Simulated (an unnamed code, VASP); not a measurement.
# MgO: VASP beside the unnamed code

```
CELL_PARAMETERS angstrom
0.00000 2.10850 2.10850
2.10850 0.00000 2.10850
2.10850 2.10850 0.00000
ATOMIC_POSITIONS crystal
Mg 0.00000 0.00000 0.00000
O 0.50000 0.50000 0.50000
```

Alike in both runs: task relaxation of cell and atoms; functional LDA; k mesh 20 × 20 × 20; occupations fermi-dirac, width 0.05 eV; no spin polarisation.

|  | VASP | unnamed code |
| --- | --- | --- |
| version | VASP 6.6.1 | unnamed code |
| potentials or method | VASP PAW LDA potentials, release 64 (Mg_sv, O) | PAW with the unnamed code's default frozen-core files, scalar-relativistic |
| plane-wave cutoff (eV) | 840 | 420 |
| valence electrons in the cell | 16 | 16 |

The unnamed code gave:

- relaxed volume (Å³/atom): 8.99
- relaxed length of the cell vector where the two differ most in proportion (Å): 2.941

Which values does VASP return?

Relaxed volume (Å³/atom): 9.03; relaxed length of the cell vector where the two differ most in proportion (Å): 2.945.

LDA's correlation is that of Perdew and Zunger in VASP and of Perdew and Wang (1992) in the unnamed code.

How long it took:

|  | VASP | unnamed code |
| --- | --- | --- |
| wall time | not given | 9.8 s |
| run on | 1 core | 1 thread |
| processor | Intel Xeon Platinum 8559C (Emerald Rapids) | Intel Xeon 6975P-C (Granite Rapids) |
| launch command | `mpirun -np 1 vasp_std > vasp.out` | `dft run input.yaml --threads 1 --pin off --max-ram 3072MiB --backend cpu --events-out ev --progress --plain --runs-dir out` |

Each time is that of a single run on a shared host, so it is rough. The unnamed code's time covers its whole relaxation, of 7 steps. The unnamed code was a development build. These times show the scale of the cost.
